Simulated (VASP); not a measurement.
# Cu (I4/mmm) in VASP: a series of runs

Cu is run at these levels: PBEsol; tasks: single point.

Program: VASP 6.6.1. These are calculated values, not measurements. Logs are shortened: lines on timing, memory, paths and dates and some standing lists are left out, and cuts for length are marked.

### 1 The cell of the first run

The structure is tetragonal, space group I4/mmm (No. 139). Conventional cell: a = 2.556 Å, b = 2.556 Å, c = 3.687 Å, α = 90.00°, β = 90.00°, γ = 90.00°. Within 3.4 Å of Cu (site symmetry 4/mmm) lie 12 Cu at 2.56 to 2.58 Å.

### 2 Single point, PBEsol (zz strain of +2 %)

Contents of INCAR:

```
  PREC = Accurate
  ENCUT = 600
  EDIFF = 1E-6
  ISMEAR = -1
  SIGMA = 0.03
  LREAL = F
  LASPH = T
  NELM = 120
  ALGO = Normal
  ISIF = 2
  LWAVE = F
  LCHARG = F
  GGA = PS
  NBANDS = 12
  GGA_COMPAT = F
```

Contents of KPOINTS:

```
regular mesh
0
Gamma
  17 17 17
```

Contents of POSCAR:

```
Cu
1.0
    0.0000000000      1.8075000000      1.8436500000
    1.8075000000      0.0000000000      1.8436500000
    1.8075000000      1.8075000000      0.0000000000
Cu
1
Direct
    0.0000000000      0.0000000000      0.0000000000
```

Potentials or basis: VASP PAW PBE potentials, release 64 (Cu).

The run is started by

```sh
> cat potpaw_PBE.64/Cu/POTCAR > POTCAR
> mpirun -np 1 vasp_std > vasp.out
```

OUTCAR:

```text
PREC = Accurate
   ENCUT = 600
   EDIFF = 1E-6
   ISMEAR = -1
   LREAL = F
   LASPH = T
   NELM = 120
   ISIF = 2
   GGA = PS

 ion  position               nearest neighbor table
   1  0.000  0.000  0.000-

  LATTYP: Found a body centered tetragonal cell.
 ALAT       =     2.5561910140
 C/A-ratio  =     1.4424978336

  Lattice vectors:

 A1 = (  -1.8075000000,   0.0000000000,   1.8436500000)
 A2 = (   1.8075000000,   0.0000000000,   1.8436500000)
 A3 = (   0.0000000000,   1.8075000000,  -1.8436500000)

Analysis of symmetry for initial positions (statically):
=====================================================================
 Subroutine PRICEL returns:
 Original cell was already a primitive cell.

 Routine SETGRP: Setting up the symmetry group for a
 body centered tetragonal supercell.

 Subroutine GETGRP returns: Found 16 space group operations
 (whereof 16 operations were pure point group operations)
 out of a pool of 16 trial point group operations.

The static configuration has the point symmetry D_4h.

Analysis of symmetry for dynamics (positions and initial velocities):
=====================================================================
 Subroutine PRICEL returns:
 Original cell was already a primitive cell.

 Routine SETGRP: Setting up the symmetry group for a
 body centered tetragonal supercell.

 Subroutine GETGRP returns: Found 16 space group operations
 (whereof 16 operations were pure point group operations)
 out of a pool of 16 trial point group operations.

The dynamic configuration has the point symmetry D_4h.

 Subroutine INISYM returns: Found 16 space group operations
 (whereof 16 operations are pure point group operations),
 and found     1 'primitive' translations

----------------------------------------------------------------------------------------

                                     Primitive cell

  volume of cell :      12.0466

  direct lattice vectors                    reciprocal lattice vectors
     0.000000000  1.807500000  1.843650000    -0.276625173  0.276625173  0.271201150
     1.807500000  0.000000000  1.843650000     0.276625173 -0.276625173  0.271201150
     1.807500000  1.807500000  0.000000000     0.276625173  0.276625173 -0.271201150

  length of vectors
     2.581879465  2.581879465  2.556191014     0.476017895  0.476017895  0.476017895

  position of ions in fractional coordinates (direct lattice)
     0.000000000  0.000000000  0.000000000

[... 81 lines left out ...]
   ISIF   =      2    stress and relaxation
   ISYM   =      2    0-nonsym 1-usesym 2-fastsym
   POTIM  = 0.5000    time-step for ionic-motion
   TEBEG  =    0.0;   TEEND  =   0.0 temperature during run
   PSTRESS=    0.0 pullay stress
   NELECT =      11.0000    total number of electrons
   NUPDOWN=      -1.0000    fix difference up-down
   EMIN   =  10.00;   EMAX   =-10.00  energy-range for DOS
   EFERMI =   0.00;   METHOD = LEGACY
   ISMEAR =    -1;   SIGMA  =   0.03  broadening in eV -4-tet -1-fermi 0-gaus
   EFERMI_NEDOS =   21; number of points for ismear=-14 and -15
   IALGO  =     38    algorithm
   IMIX   =      4    mixing-type and parameters
     AMIX     =   0.40;   BMIX     =  1.00
     AMIX_MAG =   1.60;   BMIX_MAG =  1.00
  volume/ion in A,a.u.               =      12.05        81.29
  Fermi-wavevector in a.u.,A,eV,Ry     =   1.588245  3.001347 34.320977  2.522521
  Thomas-Fermi vector in A             =   2.687278
   LORBIT       =      0    0 simple, 1 ext, 2 COOP (PROOUT), +10 PAW based schemes
   GGA     = PS    functional components
   LHFCALC =     F    Hartree Fock is set to
   AEXX    =    0.0000 exact exchange contribution
   IVDW    =     0    specifies the selected vdW correction
   LEPSILON=     F    determine dielectric tensor
   LRPA    =     F    only Hartree local field effects (RPA)
 non-spin polarized calculation
  energy-cutoff  :      600.00
  volume of cell :       12.05
 maximum number of plane-waves:       413
 NGX is ok and might be reduce to    24

 number of electron      11.0000000 magnetization

 Free energy of the ion-electron system (eV)
  ---------------------------------------------------
  ext. energy  EPLUGINS =         0.00000000
  ---------------------------------------------------
  free energy    TOTEN  =        -4.28834351 eV

  energy without entropy =       -4.28729659  energy(sigma->0) =       -4.28782005

 E-fermi :   7.2037     XC(G=0): -12.7938

 val. band max:        7.1650581078   @ k =   0.4706   0.4118   0.0588
 cond. band min:       7.2114985895   @ k =  -0.3529   0.0000   0.1765
 fundamental gap:      0.0464404817
 Fermi energy:         7.2037182033

 k-point     1 :       0.0000    0.0000    0.0000
  band No.  band energies     occupation
      1      -2.0807      2.00000
      2       4.1187      2.00000
      3       4.2130      2.00000
      4       4.2130      2.00000
      5       4.9378      2.00000
      6       5.0343      2.00000
      7      29.5892      0.00000
      8      32.0063      0.00000
      9      32.0661      0.00000
     10      32.0661      0.00000
     11      34.4930      0.00000
     12      34.4930      0.00000
[... 331 lines left out ...]
 k-point    24 :      -0.1176    0.0588    0.0000
  band No.  band energies     occupation
      1      -1.2973      2.00000
      2       4.0399      2.00000
      3       4.2615      2.00000
      4       4.3392      2.00000
      5       4.9229      2.00000
      6       4.9865      2.00000
      7      25.1005      0.00000
      8      27.5518      0.00000
      9      31.2845      0.00000
     10      32.5149      0.00000
     11      35.2363      0.00000
     12      35.4789      0.00000

 [... further k-points ...]

------------------------ aborting loop because EDIFF is reached ----------------------------------------

  FORCE on cell =-STRESS in cart. coord.  units (eV):
  Direction    XX          YY          ZZ          XY          YZ          ZX
  --------------------------------------------------------------------------------------
  -------------------------------------------------------------------------------------
  Total       -0.6034326     -0.6034326     -0.7013311      0.0000000      0.0000000      0.0000000
  in kB      -80.2554066    -80.2554066    -93.2757107      0.0000000      0.0000000      0.0000000
  external PRESSURE =     -84.5955080 kB  Pullay stress =       0.0000000 kB

 VOLUME and BASIS-vectors are now :
 -----------------------------------------------------------------------------
  energy-cutoff  :      600.00
  volume of cell :       12.05
      direct lattice vectors                 reciprocal lattice vectors
     0.000000000  1.807500000  1.843650000    -0.276625173  0.276625173  0.271201150
     1.807500000  0.000000000  1.843650000     0.276625173 -0.276625173  0.271201150
     1.807500000  1.807500000  0.000000000     0.276625173  0.276625173 -0.271201150

 POSITION                                       TOTAL-FORCE (eV/Angst)
 -----------------------------------------------------------------------------------
      0.00000      0.00000      0.00000         0.000000     -0.000000      0.000000
 -----------------------------------------------------------------------------------
    total drift:                                0.000000      0.000000      0.000000

  FREE ENERGIE OF THE ION-ELECTRON SYSTEM (eV)
  ---------------------------------------------------
  free  energy   TOTEN  =        -4.2883435131 eV

  energy  without entropy=       -4.2872965897  energy(sigma->0) =       -4.28782005
```

It took 37 s on 1 thread of Intel Xeon 8481C, shared host; peak memory 0.19 GiB.

What came out:

- Free energy: -4.2883 eV
- Pressure: -8.5 GPa
- Band gap on the k mesh: zero (an odd number of electrons rules out a gap without spin polarisation)

Levels at points of the mesh, in eV from the Fermi level:
| k point | band 4 | band 5 | band 6 | band 7 | band 8 | band 9 |
| --- | --- | --- | --- | --- | --- | --- |
| (0.00, 0.00, 0.00) | -2.99 | -2.27 | -2.17 | 22.39 | 24.80 | 24.86 |

Caveat: the cell differs from its parent crystal (zz strain of +2 %); the cell stands under tension; the PAW data sets were made with another functional, which shifts forces and pressure a little.

### 3 Single point, PBEsol (equal xx and yy strain of -2 %)

Contents of INCAR:

```
ALGO     = Normal         # electronic algorithm
EDIFF    = 1E-6           # SCF threshold, eV
ENCUT    = 600            # plane-wave cutoff, eV
GGA      = PS             # functional
GGA_COMPAT= F            
ISIF     = 2              # what is computed and relaxed
ISMEAR   = -1             # smearing method
LASPH    = T              # aspherical terms in the spheres
LCHARG   = F              # write CHGCAR
LREAL    = F              # projectors in reciprocal space
LWAVE    = F              # write WAVECAR
NBANDS   = 12             # bands
NELM     = 120            # most SCF steps
PREC     = Accurate       # precision mode
SIGMA    = 0.03           # smearing width, eV
```

Contents of KPOINTS:

```
k-points
0
Gamma
  17 17 17
```

Contents of POSCAR:

```
Cu
1.0
    0.0000000000      1.7713500000      1.8075000000
    1.7713500000      0.0000000000      1.8075000000
    1.7713500000      1.7713500000      0.0000000000
Cu
1
Direct
    0.0000000000      0.0000000000      0.0000000000
```

Potentials or basis: VASP PAW PBE potentials, release 64 (Cu).

The run is started by

```sh
> cat potpaw_PBE.64/Cu/POTCAR > POTCAR
> mpirun -np 1 vasp_std > vasp.out
```

Wall time 36 s (1 thread of Intel Xeon 8481C, shared host); peak memory 0.18 GiB.

Results (log left out):

```yaml
Free_energy: -4.3077 eV
Pressure: 0.2 GPa
Band_gap_on_the_k_mesh: zero (an odd number of electrons rules out a gap without spin polarisation)
```

Stress tensor (GPa, compression positive):
```
 0.71  0.00  0.00
 0.00  0.71  0.00
 0.00  0.00 -0.93
```

Levels at points of the mesh, in eV from the Fermi level:
| k point | band 4 | band 5 | band 6 | band 7 | band 8 | band 9 |
| --- | --- | --- | --- | --- | --- | --- |
| (0.00, 0.00, 0.00) | -3.19 | -2.40 | -2.29 | 22.85 | 25.71 | 25.81 |

Caveat: the cell differs from its parent crystal (equal xx and yy strain of -2 %); the PAW data sets were made with another functional, which shifts forces and pressure a little.

The gap in the log of VASP goes by the Fermi energy; the results here count the filled bands.